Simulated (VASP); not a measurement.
# Rb (P6_3/mmc) in VASP: a series of runs

Rb is run at these levels: LDA; tasks: single point.

All numbers are computed with VASP 6.6.1; they aren't measurements. Logs are shortened: lines on timing, memory, paths and dates and some standing lists are left out, and cuts for length are marked.

**1. The cell of the first run**

It takes space group P6_3/mmc (No. 194, hexagonal). The conventional cell has a = 5.088 Å, b = 5.088 Å, c = 8.442 Å, α = 90.00°, β = 90.00°, γ = 120.00°.

This isn't the form of Rb at room conditions, which is bcc.

**2. Single point, LDA**

INCAR

```
SYSTEM = Rb
PREC     = Accurate       ! precision mode
ENCUT    = 500            ! plane-wave cutoff, eV
EDIFF    = 1E-6           ! SCF threshold, eV
ISMEAR   = -1             ! smearing method
SIGMA    = 0.05           ! smearing width, eV
LREAL    = .False.        ! projectors in reciprocal space
LASPH    = .True.         ! aspherical terms in the spheres
NELM     = 120            ! most SCF steps
ALGO     = Normal         ! electronic algorithm
ISIF     = 2              ! what is computed and relaxed
LWAVE    = .False.        ! write WAVECAR
LCHARG   = .False.        ! write CHGCAR
GGA      = CA             ! functional
NBANDS   = 16             ! bands
GGA_COMPAT= .False.
```

KPOINTS

```
Automatic mesh
0
Gamma
  5 5 3
  0 0 0
```

POSCAR

```
Rb
1.0
    5.0882069800      0.0000000000      0.0000000000
   -2.5441034900      4.4065165000      0.0000000000
    0.0000000000      0.0000000000      8.4420579800
Rb
2
Direct
    0.3333333333      0.6666666667      0.2500000000
    0.6666666667      0.3333333333      0.7500000000
```

Potentials or basis: VASP PAW LDA potentials, release 64 (Rb_sv).

Started as:

```console
$ cat potpaw_LDA.64/Rb_sv/POTCAR > POTCAR
$ mpirun -np 1 vasp_std > vasp.out
```

OUTCAR:

```text
SYSTEM = Rb
   PREC = Accurate
   ENCUT = 500
   EDIFF = 1E-6
   ISMEAR = -1
   LREAL = .False.
   LASPH = .True.
   NELM = 120
   ISIF = 2
   GGA = CA

 ion  position               nearest neighbor table
   1  0.333  0.667  0.250-   2 5.14   2 5.14   2 5.14   2 5.14   2 5.14   2 5.14
   2  0.667  0.333  0.750-   1 5.14   1 5.14   1 5.14   1 5.14   1 5.14   1 5.14

  LATTYP: Found a hexagonal cell.
 ALAT       =     5.0882069800
 C/A-ratio  =     1.6591420147

  Lattice vectors:

 A1 = (   5.0882069800,   0.0000000000,   0.0000000000)
 A2 = (  -2.5441034900,   4.4065165000,   0.0000000000)
 A3 = (   0.0000000000,   0.0000000000,   8.4420579800)

Analysis of symmetry for initial positions (statically):
=====================================================================
 Subroutine PRICEL returns:
 Original cell was already a primitive cell.

 Routine SETGRP: Setting up the symmetry group for a
 hexagonal supercell.

 Subroutine GETGRP returns: Found 24 space group operations
 (whereof 12 operations were pure point group operations)
 out of a pool of 24 trial point group operations.

The static configuration has the point symmetry D_3d.
 The point group associated with its full space group is D_6h.

Analysis of symmetry for dynamics (positions and initial velocities):
=====================================================================
 Subroutine PRICEL returns:
 Original cell was already a primitive cell.

 Routine SETGRP: Setting up the symmetry group for a
 hexagonal supercell.

 Subroutine GETGRP returns: Found 24 space group operations
 (whereof 12 operations were pure point group operations)
 out of a pool of 24 trial point group operations.

The dynamic configuration has the point symmetry D_3d.
 The point group associated with its full space group is D_6h.

 Subroutine INISYM returns: Found 24 space group operations
 (whereof 12 operations are pure point group operations),
 and found     1 'primitive' translations

----------------------------------------------------------------------------------------

                                     Primitive cell

  volume of cell :     189.2816

  direct lattice vectors                    reciprocal lattice vectors
     5.088206980  0.000000000  0.000000000     0.196532886  0.113468314  0.000000000
    -2.544103490  4.406516500  0.000000000     0.000000000  0.226936629  0.000000000
     0.000000000  0.000000000  8.442057980     0.000000000  0.000000000  0.118454529

  length of vectors
     5.088206980  5.088206976  8.442057980     0.226936629  0.226936629  0.118454529

  position of ions in fractional coordinates (direct lattice)
     0.333333333  0.666666667  0.250000000
     0.666666667  0.333333333  0.750000000

  ion indices of the primitive-cell ions
   primitive index   ion index
                 1           1
                 2           2

----------------------------------------------------------------------------------------

 KPOINTS: Automatic mesh

Automatic generation of k-mesh.
 Grid dimensions read from file:
 generate k-points for:    5    5    3

 Generating k-lattice:

  Cartesian coordinates                     Fractional coordinates (reciprocal lattice)
     0.039306577  0.022693663  0.000000000     0.200000000 -0.000000000  0.000000000
     0.000000000  0.045387326  0.000000000     0.000000000  0.200000000  0.000000000
     0.000000000  0.000000000  0.039484843     0.000000000  0.000000000  0.333333333

  Length of vectors
     0.045387326  0.045387326  0.039484843

  Shift w.r.t. Gamma in fractional coordinates (k-lattice)
     0.000000000  0.000000000  0.000000000

 Subroutine IBZKPT returns following result:
 ===========================================

 Found     10 irreducible k-points:

 Following reciprocal coordinates:
            Coordinates               Weight
  0.000000  0.000000  0.000000      1.000000
  0.200000  0.000000  0.000000      6.000000
  0.400000  0.000000  0.000000      6.000000
  0.200000  0.200000  0.000000      6.000000
  0.400000  0.200000  0.000000      6.000000
  0.000000  0.000000  0.333333      2.000000
  0.200000  0.000000  0.333333     12.000000
  0.400000  0.000000  0.333333     12.000000
  0.200000  0.200000  0.333333     12.000000
  0.400000  0.200000  0.333333     12.000000
   k-points           NKPTS =     10   k-points in BZ     NKDIM =     10   number of bands    NBANDS=     16
   number of dos      NEDOS =    301   number of ions     NIONS =      2
   total plane-waves  NPLWV = 102400
   dimension x,y,z NGX =    40 NGY =   40 NGZ =   64
   dimension x,y,z NGXF=    80 NGYF=   80 NGZF=  128
   ions per type =               2
   NGX,Y,Z   is equivalent  to a cutoff of  13.07, 13.07, 12.60 a.u.
   NGXF,Y,Z  is equivalent  to a cutoff of  26.14, 26.14, 25.21 a.u.
 SYSTEM =  Rb
   PREC   = accura    normal or accurate (medium, high low for compatibility)
   ISTART =      0    job   : 0-new  1-cont  2-samecut
   ICHARG =      2    charge: 1-file 2-atom 10-const
   ISPIN  =      1    spin polarized calculation?
   LNONCOLLINEAR =      F non collinear calculations
   LSORBIT =      F    spin-orbit coupling
   LASPH  =      T    aspherical Exc in radial PAW
   ENCUT  =  500.0 eV  36.75 Ry    6.06 a.u.   9.28  9.28 15.39*2*pi/ulx,y,z
   NELM   =    120;   NELMIN=  2; NELMDL= -5     # of ELM steps
   EDIFF  = 0.1E-05   stopping-criterion for ELM
   LREAL  =      F    real-space projection
   EDIFFG = 0.1E-04   stopping-criterion for IOM
   NSW    =      0    number of steps for IOM
   IBRION =     -1    ionic relax: 0-MD 1-quasi-New 2-CG
   NFREE  =      0    steps in history (QN), initial steepest desc. (CG)
   ISIF   =      2    stress and relaxation
   ISYM   =      2    0-nonsym 1-usesym 2-fastsym
   POTIM  = 0.5000    time-step for ionic-motion
   TEBEG  =    0.0;   TEEND  =   0.0 temperature during run
   PSTRESS=    0.0 pullay stress
   NELECT =      18.0000    total number of electrons
   NUPDOWN=      -1.0000    fix difference up-down
   EMIN   =  10.00;   EMAX   =-10.00  energy-range for DOS
   EFERMI =   0.00;   METHOD = LEGACY
   ISMEAR =    -1;   SIGMA  =   0.05  broadening in eV -4-tet -1-fermi 0-gaus
   EFERMI_NEDOS =   21; number of points for ismear=-14 and -15
   IALGO  =     38    algorithm
   IMIX   =      4    mixing-type and parameters
     AMIX     =   0.40;   BMIX     =  1.00
     AMIX_MAG =   1.60;   BMIX_MAG =  1.00
  volume/ion in A,a.u.               =      94.64       638.67
  Fermi-wavevector in a.u.,A,eV,Ry     =   0.747245  1.412088  7.597148  0.558375
  Thomas-Fermi vector in A             =   1.843255
   LORBIT       =      0    0 simple, 1 ext, 2 COOP (PROOUT), +10 PAW based schemes
   GGA     = CA    functional components
   LHFCALC =     F    Hartree Fock is set to
   AEXX    =    0.0000 exact exchange contribution
   IVDW    =     0    specifies the selected vdW correction
   LEPSILON=     F    determine dielectric tensor
   LRPA    =     F    only Hartree local field effects (RPA)
 non-spin polarized calculation
  energy-cutoff  :      500.00
  volume of cell :      189.28
 maximum number of plane-waves:      4825
 NGX is ok and might be reduce to    40

 number of electron      18.0000000 magnetization

 Free energy of the ion-electron system (eV)
  ---------------------------------------------------
  ext. energy  EPLUGINS =         0.00000000
  ---------------------------------------------------
  free energy    TOTEN  =        -2.10530872 eV

  energy without entropy =       -2.09408159  energy(sigma->0) =       -2.09969516

 E-fermi :  -0.2047     XC(G=0):  -5.5768

 val. band max:       -0.2393011454   @ k =   0.0000   0.0000   0.0000
 cond. band min:      -0.1545396247   @ k =   0.2000   0.2000   0.3333
 fundamental gap:      0.0847615208
 Fermi energy:        -0.2046713505

 k-point     1 :       0.0000    0.0000    0.0000
  band No.  band energies     occupation
      1     -29.1047      2.00000
      2     -29.1018      2.00000
      3     -13.2917      2.00000
      4     -13.2197      2.00000
      5     -13.2197      2.00000
      6     -13.2106      2.00000
[... 8 lines left out ...]
     15       3.4662      0.00000
     16       3.4662      0.00000

 k-point     2 :       0.2000    0.0000    0.0000
  band No.  band energies     occupation
      1     -29.1037      2.00000
      2     -29.1012      2.00000
      3     -13.2817      2.00000
      4     -13.2432      2.00000
      5     -13.2329      2.00000
      6     -13.2268      2.00000
[... 8 lines left out ...]
     15       3.3703      0.00000
     16       3.5171      0.00000

 k-point     3 :       0.4000    0.0000    0.0000
  band No.  band energies     occupation
      1     -29.1018      2.00000
      2     -29.1005      2.00000
      3     -13.2817      2.00000
      4     -13.2700      2.00000
      5     -13.2606      2.00000
      6     -13.2378      2.00000
[... 8 lines left out ...]
     15       3.0972      0.00000
     16       3.8589      0.00000

 k-point     4 :       0.2000    0.2000    0.0000
  band No.  band energies     occupation
      1     -29.1022      2.00000
      2     -29.1006      2.00000
      3     -13.2656      2.00000
      4     -13.2642      2.00000
      5     -13.2634      2.00000
      6     -13.2377      2.00000
[... 8 lines left out ...]
     15       2.6586      0.00000
     16       3.4585      0.00000

 k-point     5 :       0.4000    0.2000    0.0000
  band No.  band energies     occupation
      1     -29.1011      2.00000
      2     -29.1005      2.00000
      3     -13.2806      2.00000
      4     -13.2688      2.00000
      5     -13.2526      2.00000
      6     -13.2495      2.00000
[... 8 lines left out ...]
     15       2.3977      0.00000
     16       2.8015      0.00000

 k-point     6 :       0.0000    0.0000    0.3333
  band No.  band energies     occupation
      1     -29.1040      2.00000
      2     -29.1025      2.00000
      3     -13.2718      2.00000
      4     -13.2313      2.00000
      5     -13.2170      2.00000
      6     -13.2170      2.00000
[... 8 lines left out ...]
     15       3.2594      0.00000
     16       3.2594      0.00000

 k-point     7 :       0.2000    0.0000    0.3333
  band No.  band energies     occupation
      1     -29.1031      2.00000
      2     -29.1018      2.00000
      3     -13.2694      2.00000
      4     -13.2452      2.00000
      5     -13.2359      2.00000
      6     -13.2235      2.00000
[... 8 lines left out ...]
     15       3.2922      0.00000
     16       3.4104      0.00000

 k-point     8 :       0.4000    0.0000    0.3333
  band No.  band energies     occupation
      1     -29.1015      2.00000
      2     -29.1008      2.00000
      3     -13.2874      2.00000
      4     -13.2800      2.00000
      5     -13.2428      2.00000
      6     -13.2335      2.00000
[... 8 lines left out ...]
     15       3.2597      0.00000
     16       3.6571      0.00000

 k-point     9 :       0.2000    0.2000    0.3333
  band No.  band energies     occupation
      1     -29.1018      2.00000
      2     -29.1010      2.00000
      3     -13.2755      2.00000
      4     -13.2694      2.00000
      5     -13.2432      2.00000
      6     -13.2399      2.00000
[... 8 lines left out ...]
     15       2.5992      0.00000
     16       3.5424      0.00000

 k-point    10 :       0.4000    0.2000    0.3333
  band No.  band energies     occupation
      1     -29.1009      2.00000
      2     -29.1006      2.00000
      3     -13.2844      2.00000
      4     -13.2789      2.00000
      5     -13.2545      2.00000
      6     -13.2449      2.00000
[... 8 lines left out ...]
     15       2.7895      0.00000
     16       3.4240      0.00000

------------------------ aborting loop because EDIFF is reached ----------------------------------------

  FORCE on cell =-STRESS in cart. coord.  units (eV):
  Direction    XX          YY          ZZ          XY          YZ          ZX
  --------------------------------------------------------------------------------------
  -------------------------------------------------------------------------------------
  Total       -0.5859173     -0.5859173     -0.6140171      0.0000000     -0.0000000      0.0000000
  in kB       -4.9595060     -4.9595060     -5.1973567      0.0000000     -0.0000000      0.0000000
  external PRESSURE =      -5.0387896 kB  Pullay stress =       0.0000000 kB

 VOLUME and BASIS-vectors are now :
 -----------------------------------------------------------------------------
  energy-cutoff  :      500.00
  volume of cell :      189.28
      direct lattice vectors                 reciprocal lattice vectors
     5.088206980  0.000000000  0.000000000     0.196532886  0.113468314  0.000000000
    -2.544103490  4.406516500  0.000000000     0.000000000  0.226936629  0.000000000
     0.000000000  0.000000000  8.442057980     0.000000000  0.000000000  0.118454529

 POSITION                                       TOTAL-FORCE (eV/Angst)
 -----------------------------------------------------------------------------------
     -0.00000      2.93768      2.11051        -0.000000      0.000000     -0.000000
      2.54410      1.46884      6.33154         0.000000      0.000000      0.000000
 -----------------------------------------------------------------------------------
    total drift:                               -0.000000      0.000000     -0.000000

  FREE ENERGIE OF THE ION-ELECTRON SYSTEM (eV)
  ---------------------------------------------------
  free  energy   TOTEN  =        -2.1053087200 eV

  energy  without entropy=       -2.0940815944  energy(sigma->0) =       -2.09969516
```

Wall time 41 s (1 thread of Intel Xeon (Emerald Rapids), shared host); peak memory 0.23 GiB.

What came out:

| Property | Result |
| --- | --- |
| Free energy | -2.1053 eV |
| Pressure | -0.5 GPa |
| Band gap on the k mesh | zero (bands 9 and 10 overlap by 1.36 eV) |

[end of part 1 of 2]

The gap in the log of VASP goes by the Fermi energy; the results here count the filled bands.